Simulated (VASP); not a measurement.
# LiBeS (P6_3mc) in VASP: single point with PBE

Aim: the single point of LiBeS with PBE.

All numbers are computed with VASP 6.6.1; they aren't measurements. Logs are shortened: lines on timing, memory, paths and dates and some standing lists are left out, and cuts for length are marked.

### Step 1. The cell of the first run

It takes space group P6_3mc (No. 186, hexagonal). Conventional cell: a = 4.011 Å, b = 4.011 Å, c = 5.362 Å, α = 90.00°, β = 90.00°, γ = 120.00°. Be (site symmetry 3m) has 4 S at 2.17 to 2.37 Å and 6 Li at 2.61 to 2.75 Å within 2.9 Å. Li (site symmetry 3m) has 6 S at 2.51 to 2.88 Å and 6 Be at 2.61 to 2.75 Å and 2 Li at 2.68 Å within 3.3 Å. Within 2.9 Å of S (site symmetry 3m) lie 4 Be at 2.17 to 2.37 Å and 6 Li at 2.51 to 2.88 Å.

### Step 2. Single point, PBE

INCAR

```
ALGO = Normal
EDIFF = 1E-6
ENCUT = 750
GGA = PE
GGA_COMPAT = False
ISIF = 2
ISMEAR = -1
LASPH = True
LCHARG = False
LREAL = False
LWAVE = False
NBANDS = 20
NELM = 120
PREC = Accurate
SIGMA = 0.1
```

KPOINTS

```
k-points
0
Gamma
  10 10 5
```

POSCAR

```
LiBeS
1.0
    4.0107547930      0.0000000000      0.0000000000
   -2.0053773965      3.4734155391      0.0000000000
    0.0000000000      0.0000000000      5.3620911308
Be Li S
2 2 2
Direct
    0.3333333333      0.6666666667     -0.0265736014
    0.6666666667      0.3333333333      0.4734263986
    0.0000000000      0.0000000000      0.1975826586
    0.0000000000      0.0000000000      0.6975826586
    0.3333333333      0.6666666667      0.3789909428
    0.6666666667      0.3333333333      0.8789909428
```

Potentials or basis: VASP PAW PBE potentials, release 64 (Be, Li_sv, S).

Run with:

```
cat potpaw_PBE.64/Be/POTCAR potpaw_PBE.64/Li_sv/POTCAR potpaw_PBE.64/S/POTCAR > POTCAR
mpirun -np 1 vasp_std > vasp.out
```

OUTCAR:

```text
EDIFF = 1E-6
   ENCUT = 750
   GGA = PE
   ISIF = 2
   ISMEAR = -1
   LASPH = True
   LREAL = False
   NELM = 120
   PREC = Accurate

 ion  position               nearest neighbor table
   1  0.333  0.667  0.973-   5 2.17   6 2.37   6 2.37   6 2.37
   2  0.667  0.333  0.473-   6 2.17   5 2.37   5 2.37   5 2.37
   3  0.000  0.000  0.198-   5 2.51   5 2.51   5 2.51
   4  0.000  0.000  0.698-   6 2.51   6 2.51   6 2.51
   5  0.333  0.667  0.379-   1 2.17   2 2.37   2 2.37   2 2.37   3 2.51   3 2.51   3 2.51
   6  0.667  0.333  0.879-   2 2.17   1 2.37   1 2.37   1 2.37   4 2.51   4 2.51   4 2.51

  LATTYP: Found a hexagonal cell.
 ALAT       =     4.0107547930
 C/A-ratio  =     1.3369281862

  Lattice vectors:

 A1 = (   4.0107547930,   0.0000000000,   0.0000000000)
 A2 = (  -2.0053773965,   3.4734155391,   0.0000000000)
 A3 = (   0.0000000000,   0.0000000000,   5.3620911308)

Analysis of symmetry for initial positions (statically):
=====================================================================
 Subroutine PRICEL returns:
 Original cell was already a primitive cell.

 Routine SETGRP: Setting up the symmetry group for a
 hexagonal supercell.

 Subroutine GETGRP returns: Found 12 space group operations
 (whereof  6 operations were pure point group operations)
 out of a pool of 24 trial point group operations.

The static configuration has the point symmetry C_3v.
 The point group associated with its full space group is C_6v.

Analysis of symmetry for dynamics (positions and initial velocities):
=====================================================================
 Subroutine PRICEL returns:
 Original cell was already a primitive cell.

 Routine SETGRP: Setting up the symmetry group for a
 hexagonal supercell.

 Subroutine GETGRP returns: Found 12 space group operations
 (whereof  6 operations were pure point group operations)
 out of a pool of 24 trial point group operations.

The dynamic configuration has the point symmetry C_3v.
 The point group associated with its full space group is C_6v.

 Subroutine INISYM returns: Found 12 space group operations
 (whereof  6 operations are pure point group operations),
 and found     1 'primitive' translations

----------------------------------------------------------------------------------------

                                     Primitive cell

  volume of cell :      74.6994

  direct lattice vectors                    reciprocal lattice vectors
     4.010754793  0.000000000  0.000000000     0.249329628  0.143950528  0.000000000
    -2.005377397  3.473415539  0.000000000     0.000000000  0.287901056  0.000000000
     0.000000000  0.000000000  5.362091131     0.000000000  0.000000000  0.186494406

  length of vectors
     4.010754793  4.010754793  5.362091131     0.287901056  0.287901056  0.186494406

  position of ions in fractional coordinates (direct lattice)
     0.333333333  0.666666667  0.973426399
     0.666666667  0.333333333  0.473426399
     0.000000000  0.000000000  0.197582659
     0.000000000  0.000000000  0.697582659
     0.333333333  0.666666667  0.378990943
     0.666666667  0.333333333  0.878990943

  ion indices of the primitive-cell ions
   primitive index   ion index
                 1           1
                 2           2
                 3           3
                 4           4
                 5           5
                 6           6

----------------------------------------------------------------------------------------

 KPOINTS: k-points

Automatic generation of k-mesh.
 Grid dimensions read from file:
 generate k-points for:   10   10    5

 Generating k-lattice:

  Cartesian coordinates                     Fractional coordinates (reciprocal lattice)
     0.024932963  0.014395053  0.000000000     0.100000000  0.000000000  0.000000000
     0.000000000  0.028790106  0.000000000     0.000000000  0.100000000  0.000000000
     0.000000000  0.000000000  0.037298881     0.000000000  0.000000000  0.200000000

  Length of vectors
     0.028790106  0.028790106  0.037298881

  Shift w.r.t. Gamma in fractional coordinates (k-lattice)
     0.000000000  0.000000000  0.000000000

 Subroutine IBZKPT returns following result:
 ===========================================

 Found     42 irreducible k-points:

 Following reciprocal coordinates:
            Coordinates               Weight
  0.000000  0.000000  0.000000      1.000000
  0.100000  0.000000  0.000000      6.000000
  0.200000  0.000000  0.000000      6.000000
  0.300000  0.000000  0.000000      6.000000
  0.400000  0.000000  0.000000      6.000000
  0.500000  0.000000  0.000000      3.000000
[... 16 lines left out ...]
  0.300000  0.100000  0.200000     24.000000
  0.400000  0.100000  0.200000     24.000000
 [... further k-points ...]
   k-points           NKPTS =     42   k-points in BZ     NKDIM =     42   number of bands    NBANDS=     20
   number of dos      NEDOS =    301   number of ions     NIONS =      6
   total plane-waves  NPLWV =  62208
   dimension x,y,z NGX =    36 NGY =   36 NGZ =   48
   dimension x,y,z NGXF=    72 NGYF=   72 NGZF=   96
   ions per type =               2   2   2
   NGX,Y,Z   is equivalent  to a cutoff of  14.92, 14.92, 14.88 a.u.
   NGXF,Y,Z  is equivalent  to a cutoff of  29.84, 29.84, 29.76 a.u.
 SYSTEM =  unknown system
   PREC   = accura    normal or accurate (medium, high low for compatibility)
   ISTART =      0    job   : 0-new  1-cont  2-samecut
   ICHARG =      2    charge: 1-file 2-atom 10-const
   ISPIN  =      1    spin polarized calculation?
   LNONCOLLINEAR =      F non collinear calculations
   LSORBIT =      F    spin-orbit coupling
   LASPH  =      T    aspherical Exc in radial PAW
   ENCUT  =  750.0 eV  55.12 Ry    7.42 a.u.   8.96  8.96 11.97*2*pi/ulx,y,z
   NELM   =    120;   NELMIN=  2; NELMDL= -5     # of ELM steps
   EDIFF  = 0.1E-05   stopping-criterion for ELM
   LREAL  =      F    real-space projection
   EDIFFG = 0.1E-04   stopping-criterion for IOM
   NSW    =      0    number of steps for IOM
   IBRION =     -1    ionic relax: 0-MD 1-quasi-New 2-CG
   NFREE  =      0    steps in history (QN), initial steepest desc. (CG)
   ISIF   =      2    stress and relaxation
   ISYM   =      2    0-nonsym 1-usesym 2-fastsym
   POTIM  = 0.5000    time-step for ionic-motion
   TEBEG  =    0.0;   TEEND  =   0.0 temperature during run
   PSTRESS=    0.0 pullay stress
   NELECT =      22.0000    total number of electrons
   NUPDOWN=      -1.0000    fix difference up-down
   EMIN   =  10.00;   EMAX   =-10.00  energy-range for DOS
   EFERMI =   0.00;   METHOD = LEGACY
   ISMEAR =    -1;   SIGMA  =   0.10  broadening in eV -4-tet -1-fermi 0-gaus
   EFERMI_NEDOS =   21; number of points for ismear=-14 and -15
   IALGO  =     38    algorithm
   IMIX   =      4    mixing-type and parameters
     AMIX     =   0.40;   BMIX     =  1.00
     AMIX_MAG =   1.60;   BMIX_MAG =  1.00
  volume/ion in A,a.u.               =      12.45        84.02
  Fermi-wavevector in a.u.,A,eV,Ry     =   1.089206  2.058301 16.141541  1.186370
  Thomas-Fermi vector in A             =   2.225404
   LORBIT       =      0    0 simple, 1 ext, 2 COOP (PROOUT), +10 PAW based schemes
   GGA     = PE    functional components
   LHFCALC =     F    Hartree Fock is set to
   AEXX    =    0.0000 exact exchange contribution
   IVDW    =     0    specifies the selected vdW correction
   LEPSILON=     F    determine dielectric tensor
   LRPA    =     F    only Hartree local field effects (RPA)
 non-spin polarized calculation
  energy-cutoff  :      750.00
  volume of cell :       74.70
 maximum number of plane-waves:      3505
 NGX is ok and might be reduce to    36

 number of electron      21.9999992 magnetization

 Free energy of the ion-electron system (eV)
  ---------------------------------------------------
  ext. energy  EPLUGINS =         0.00000000
  ---------------------------------------------------
  free energy    TOTEN  =       -20.93606856 eV

  energy without entropy =      -20.84014951  energy(sigma->0) =      -20.88810904

 E-fermi :   7.1504     XC(G=0):  -9.8777

 val. band max:        7.1428798099   @ k =   0.2000   0.0000   0.4000
 cond. band min:       7.2068877376   @ k =   0.1000   0.1000   0.4000
 fundamental gap:      0.0640079277
 Fermi energy:         7.1503656781

 k-point     1 :       0.0000    0.0000    0.0000
  band No.  band energies     occupation
      1     -40.4271      2.00000
      2     -40.4005      2.00000
      3      -9.1124      2.00000
      4      -7.5452      2.00000
      5      -1.1371      2.00000
      6       1.5812      2.00000
[... 12 lines left out ...]
     19      12.0928      0.00000
     20      12.3473      0.00000

 k-point     2 :       0.1000    0.0000    0.0000
  band No.  band energies     occupation
      1     -40.4271      2.00000
      2     -40.4005      2.00000
      3      -9.0591      2.00000
      4      -7.5381      2.00000
      5      -1.0690      2.00000
      6       1.1725      2.00000
[... 12 lines left out ...]
     19      11.5358      0.00000
     20      12.6720      0.00000

 k-point     3 :       0.2000    0.0000    0.0000
  band No.  band energies     occupation
      1     -40.4269      2.00000
      2     -40.4003      2.00000
      3      -8.9065      2.00000
      4      -7.5307      2.00000
      5      -0.8704      2.00000
      6       0.4114      2.00000
[... 12 lines left out ...]
     19      11.7307      0.00000
     20      13.2548      0.00000

 k-point     4 :       0.3000    0.0000    0.0000
  band No.  band energies     occupation
      1     -40.4266      2.00000
      2     -40.4002      2.00000
      3      -8.6793      2.00000
      4      -7.5568      2.00000
      5      -0.5765      2.00000
      6      -0.2203      2.00000
[... 429 lines left out ...]
 k-point    23 :       0.3000    0.1000    0.2000
  band No.  band energies     occupation
      1     -40.4240      2.00000
      2     -40.4026      2.00000
      3      -8.4412      2.00000
      4      -7.6991      2.00000
      5      -0.9258      2.00000
      6      -0.0418      2.00000
[... 12 lines left out ...]
     19      12.8090      0.00000
     20      13.1244      0.00000

 k-point    24 :       0.4000    0.1000    0.2000
  band No.  band energies     occupation
      1     -40.4238      2.00000
      2     -40.4025      2.00000
      3      -8.2478      2.00000
      4      -7.7564      2.00000
      5      -1.0579      2.00000
      6      -0.3879      2.00000
[... 12 lines left out ...]
     19      13.5561      0.00000
     20      13.7038      0.00000

 [... further k-points ...]
[... 5 lines left out ...]
  --------------------------------------------------------------------------------------
  -------------------------------------------------------------------------------------
  Total       -0.0069804     -0.0069804     -0.0233870      0.0000000      0.0000000      0.0000000
  in kB       -0.1497179     -0.1497179     -0.5016128      0.0000000      0.0000000      0.0000000
  external PRESSURE =      -0.2670162 kB  Pullay stress =       0.0000000 kB

 VOLUME and BASIS-vectors are now :
 -----------------------------------------------------------------------------
  energy-cutoff  :      750.00
  volume of cell :       74.70
      direct lattice vectors                 reciprocal lattice vectors
     4.010754793  0.000000000  0.000000000     0.249329628  0.143950528  0.000000000
    -2.005377397  3.473415539  0.000000000     0.000000000  0.287901056  0.000000000
     0.000000000  0.000000000  5.362091131     0.000000000  0.000000000  0.186494406

 POSITION                                       TOTAL-FORCE (eV/Angst)
 -----------------------------------------------------------------------------------
     -0.00000      2.31561      5.21960         0.000000      0.000000     -0.003433
      2.00538      1.15781      2.53856         0.000000      0.000000     -0.003433
      0.00000      0.00000      1.05946        -0.000000      0.000000      0.003250
      0.00000      0.00000      3.74050         0.000000     -0.000000      0.003250
     -0.00000      2.31561      2.03218         0.000000      0.000000      0.000183
      2.00538      1.15781      4.71323        -0.000000      0.000000      0.000183
 -----------------------------------------------------------------------------------
    total drift:                               -0.000000      0.000000      0.000537

  FREE ENERGIE OF THE ION-ELECTRON SYSTEM (eV)
  ---------------------------------------------------
  free  energy   TOTEN  =       -20.9360685625 eV

  energy  without entropy=      -20.8401495132  energy(sigma->0) =      -20.88810904
```

Run time: 2 min. Hardware: 1 thread of Intel Xeon (Emerald Rapids), shared host; peak memory 0.28 GiB.

Results:

```yaml
Free_energy: -20.9361 eV
Pressure: 0.0 GPa
Largest_force: 0.003 eV/Å
Band_gap_on_the_k_mesh: zero (bands 11 and 12 overlap by 1.49 eV)
```

Forces in eV/Å, atoms in the order of the input:
```
Be   0.000  0.000 -0.003
Be   0.000  0.000 -0.003
Li   0.000  0.000  0.003
Li   0.000  0.000  0.003
S    0.000  0.000  0.000
S    0.000  0.000  0.000
```

The gap in the log of VASP goes by the Fermi energy; the results here count the filled bands.